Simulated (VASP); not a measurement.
# Cl2O (antifluorite type) (Fm-3m) in VASP: a series of runs, part 2 of 2

VASP 6.6.1. Earlier steps stand in the parts before.

### Step 3. Single point, PBE

This run uses another cell than the first one, of 17.46 Å³/atom.

INCAR

```
ALGO = Normal
EDIFF = 1E-6
ENCUT = 520
GGA = PE
ISIF = 2
ISMEAR = -1
LASPH = True
LCHARG = True
LELF = True
LREAL = False
LVHAR = True
LWAVE = False
NBANDS = 17
NELM = 100
PREC = Accurate
SIGMA = 0.06122561905347299
```

KPOINTS

```
k-points
0
Gamma
  16 16 16
```

POSCAR

```
Cl2O
1.0
    0.0000000000      2.9695070157      2.9695070157
    2.9695070157      0.0000000000      2.9695070157
    2.9695070157      2.9695070157      0.0000000000
Cl O
2 1
Direct
    0.2500000000      0.2500000000      0.2500000000
    0.7500000000      0.7500000000      0.7500000000
    0.0000000000      0.0000000000      0.0000000000
```

Potentials or basis: VASP PAW PBE potentials, release 64 (Cl, O).

Command:

```sh
> cat potpaw_PBE.64/Cl/POTCAR potpaw_PBE.64/O/POTCAR > POTCAR
> mpirun -np 1 vasp_std > vasp.out
```

OUTCAR:

```text
EDIFF = 1E-6
   ENCUT = 520
   GGA = PE
   ISIF = 2
   ISMEAR = -1
   LASPH = True
   LREAL = False
   NELM = 100
   PREC = Accurate

 ion  position               nearest neighbor table
   1  0.250  0.250  0.250-
   2  0.750  0.750  0.750-
   3  0.000  0.000  0.000-

  LATTYP: Found a face centered cubic cell.
 ALAT       =     5.9390140314

  Lattice vectors:

 A1 = (   0.0000000000,   2.9695070157,   2.9695070157)
 A2 = (   2.9695070157,   0.0000000000,   2.9695070157)
 A3 = (   2.9695070157,   2.9695070157,   0.0000000000)

Analysis of symmetry for initial positions (statically):
=====================================================================
 Subroutine PRICEL returns:
 Original cell was already a primitive cell.

 Routine SETGRP: Setting up the symmetry group for a
 face centered cubic supercell.

 Subroutine GETGRP returns: Found 48 space group operations
 (whereof 48 operations were pure point group operations)
 out of a pool of 48 trial point group operations.
[... 155 lines left out ...]

 Free energy of the ion-electron system (eV)
  ---------------------------------------------------
  ext. energy  EPLUGINS =         0.00000000
  ---------------------------------------------------
  free energy    TOTEN  =        -3.97117465 eV

  energy without entropy =       -3.87918790  energy(sigma->0) =       -3.92518127

 E-fermi :   1.8664     XC(G=0):  -9.6233

 val. band max:        1.8610426153   @ k =   0.5000   0.0625   0.0000
 cond. band min:       1.8667899639   @ k =  -0.3125   0.5000   0.1875
 fundamental gap:      0.0057473486
 Fermi energy:         1.8663955374

 k-point     1 :       0.0000    0.0000    0.0000
  band No.  band energies     occupation
      1     -15.7471      2.00000
      2     -12.2945      2.00000
      3     -11.3161      2.00000
      4      -1.2250      2.00000
      5      -1.2250      2.00000
      6      -1.2250      2.00000
[... 457 lines left out ...]
      4      -1.5805      2.00000
      5      -1.5003      2.00000
      6      -1.1428      2.00000
[... 9 lines left out ...]
     16      12.9944      0.00000
     17      13.1011      0.00000

 [... further k-points ...]
[... 5 lines left out ...]
  --------------------------------------------------------------------------------------
  -------------------------------------------------------------------------------------
  Total        0.5638480      0.5638480      0.5638480     -0.0000000     -0.0000000     -0.0000000
  in kB       17.2500174     17.2500174     17.2500174     -0.0000000     -0.0000000     -0.0000000
  external PRESSURE =      17.2500174 kB  Pullay stress =       0.0000000 kB

 VOLUME and BASIS-vectors are now :
 -----------------------------------------------------------------------------
  energy-cutoff  :      520.00
  volume of cell :       52.37
      direct lattice vectors                 reciprocal lattice vectors
     0.000000000  2.969507016  2.969507016    -0.168378117  0.168378117  0.168378117
     2.969507016  0.000000000  2.969507016     0.168378117 -0.168378117  0.168378117
     2.969507016  2.969507016  0.000000000     0.168378117  0.168378117 -0.168378117

 POSITION                                       TOTAL-FORCE (eV/Angst)
 -----------------------------------------------------------------------------------
      1.48475      1.48475      1.48475        -0.000000      0.000000      0.000000
      4.45426      4.45426      4.45426         0.000000     -0.000000     -0.000000
      0.00000      0.00000      0.00000        -0.000000      0.000000      0.000000
 -----------------------------------------------------------------------------------
    total drift:                                0.000000     -0.000000      0.000000

  FREE ENERGIE OF THE ION-ELECTRON SYSTEM (eV)
  ---------------------------------------------------
  free  energy   TOTEN  =        -3.9711746461 eV

  energy  without entropy=       -3.8791878956  energy(sigma->0) =       -3.92518127
```

It took 2.2 min on 1 thread of Intel Xeon Platinum 8488C (Sapphire Rapids), shared host; peak memory 0.23 GiB.

What came out:

| Quantity | Value |
| --- | --- |
| Free energy | -3.9712 eV |
| Pressure | 1.7 GPa |
| Band gap on the k mesh | zero (bands 10 and 11 overlap by 0.33 eV) |

### Step 4. Single point, PBE

This run uses another cell than the first one, of 17.82 Å³/atom.

INCAR

```
SYSTEM = Cl2O
ALGO     = Normal         ! electronic algorithm
EDIFF    = 1E-6           ! SCF threshold, eV
ENCUT    = 520            ! plane-wave cutoff, eV
GGA      = PE             ! functional
ISIF     = 2              ! what is computed and relaxed
ISMEAR   = -1             ! smearing method
LASPH    = .TRUE.         ! aspherical terms in the spheres
LCHARG   = .FALSE.        ! write CHGCAR
LREAL    = .FALSE.        ! projectors in reciprocal space
LWAVE    = .FALSE.        ! write WAVECAR
NBANDS   = 17             ! bands
NELM     = 60             ! most SCF steps
PREC     = Accurate       ! precision mode
SIGMA    = 0.06122561905347299 ! smearing width, eV
```

KPOINTS

```
k-points
0
G
  16 16 16
  0 0 0
```

POSCAR

```
Cl2O
1.0
    0.0000000000      2.9899870216      2.9899870216
    2.9899870216      0.0000000000      2.9899870216
    2.9899870216      2.9899870216      0.0000000000
Cl O
2 1
Direct
    0.2500000000      0.2500000000      0.2500000000
    0.7500000000      0.7500000000      0.7500000000
    0.0000000000      0.0000000000      0.0000000000
```

Potentials or basis: VASP PAW PBE potentials, release 64 (Cl, O).

Command:

```sh
> cat potpaw_PBE.64/Cl/POTCAR potpaw_PBE.64/O/POTCAR > POTCAR
> mpirun -np 1 vasp_std > vasp.out
```

OUTCAR:

```text
SYSTEM = Cl2O
   EDIFF = 1E-6
   ENCUT = 520
   GGA = PE
   ISIF = 2
   ISMEAR = -1
   LASPH = .TRUE.
   LREAL = .FALSE.
   NELM = 60
   PREC = Accurate

 ion  position               nearest neighbor table
   1  0.250  0.250  0.250-
   2  0.750  0.750  0.750-
   3  0.000  0.000  0.000-

  LATTYP: Found a face centered cubic cell.
 ALAT       =     5.9799740432

  Lattice vectors:

 A1 = (   0.0000000000,   2.9899870216,   2.9899870216)
 A2 = (   2.9899870216,   0.0000000000,   2.9899870216)
 A3 = (   2.9899870216,   2.9899870216,   0.0000000000)

Analysis of symmetry for initial positions (statically):
=====================================================================
 Subroutine PRICEL returns:
 Original cell was already a primitive cell.

 Routine SETGRP: Setting up the symmetry group for a
 face centered cubic supercell.

 Subroutine GETGRP returns: Found 48 space group operations
 (whereof 48 operations were pure point group operations)
[... 158 lines left out ...]
  ---------------------------------------------------
  ext. energy  EPLUGINS =         0.00000000
  ---------------------------------------------------
  free energy    TOTEN  =        -3.98039939 eV

  energy without entropy =       -3.88656467  energy(sigma->0) =       -3.93348203

 E-fermi :   1.6264     XC(G=0):  -9.5214

 val. band max:        1.6256955922   @ k =   0.5000   0.0000   0.0000
 cond. band min:       1.6285382045   @ k =  -0.2500   0.5000   0.2500
 fundamental gap:      0.0028426122
 Fermi energy:         1.6264221785

 k-point     1 :       0.0000    0.0000    0.0000
  band No.  band energies     occupation
      1     -15.8536      2.00000
      2     -12.5094      2.00000
      3     -11.5409      2.00000
      4      -1.3702      2.00000
      5      -1.3702      2.00000
      6      -1.3702      2.00000
[... 457 lines left out ...]
      4      -1.7153      2.00000
      5      -1.6379      2.00000
      6      -1.2901      2.00000
[... 9 lines left out ...]
     16      12.7516      0.00000
     17      12.8662      0.00000

 [... further k-points ...]
[... 5 lines left out ...]
  --------------------------------------------------------------------------------------
  -------------------------------------------------------------------------------------
  Total        0.2513140      0.2513140      0.2513140      0.0000000     -0.0000000      0.0000000
  in kB        7.5316362      7.5316362      7.5316362      0.0000000     -0.0000000      0.0000000
  external PRESSURE =       7.5316362 kB  Pullay stress =       0.0000000 kB

 VOLUME and BASIS-vectors are now :
 -----------------------------------------------------------------------------
  energy-cutoff  :      520.00
  volume of cell :       53.46
      direct lattice vectors                 reciprocal lattice vectors
     0.000000000  2.989987022  2.989987022    -0.167224806  0.167224806  0.167224806
     2.989987022  0.000000000  2.989987022     0.167224806 -0.167224806  0.167224806
     2.989987022  2.989987022  0.000000000     0.167224806  0.167224806 -0.167224806

 POSITION                                       TOTAL-FORCE (eV/Angst)
 -----------------------------------------------------------------------------------
      1.49499      1.49499      1.49499         0.000000     -0.000000     -0.000000
      4.48498      4.48498      4.48498        -0.000000      0.000000      0.000000
      0.00000      0.00000      0.00000        -0.000000      0.000000      0.000000
 -----------------------------------------------------------------------------------
    total drift:                                0.000000     -0.000000      0.000000

  FREE ENERGIE OF THE ION-ELECTRON SYSTEM (eV)
  ---------------------------------------------------
  free  energy   TOTEN  =        -3.9803993921 eV

  energy  without entropy=       -3.8865646668  energy(sigma->0) =       -3.93348203
```

Run time: 2.4 min. Hardware: 1 thread of Intel Xeon Platinum 8488C (Sapphire Rapids), shared host; peak memory 0.24 GiB.

What came out:

```yaml
Free_energy: -3.9804 eV
Pressure: 0.8 GPa
Band_gap_on_the_k_mesh: zero (bands 10 and 11 overlap by 0.32 eV)
```

### Step 5. The runs side by side

```csv
cell,gap on the mesh (eV),pressure (GPa)
"a = 4.170 Å, angles 60.0°, 3 atoms",none,2.8
"a = 4.200 Å, angles 60.0°, 3 atoms",none,1.7
"a = 4.228 Å, angles 60.0°, 3 atoms",none,0.8
```

Alike in all rows: task single point; level PBE; potentials or basis VASP PAW PBE potentials, release 64 (Cl, O); no spin polarisation; k mesh 16 × 16 × 16; cutoff (eV) 520; smearing fermi-dirac 0.0612256 eV.

Absolute energies hang on the potentials; compare differences alone.
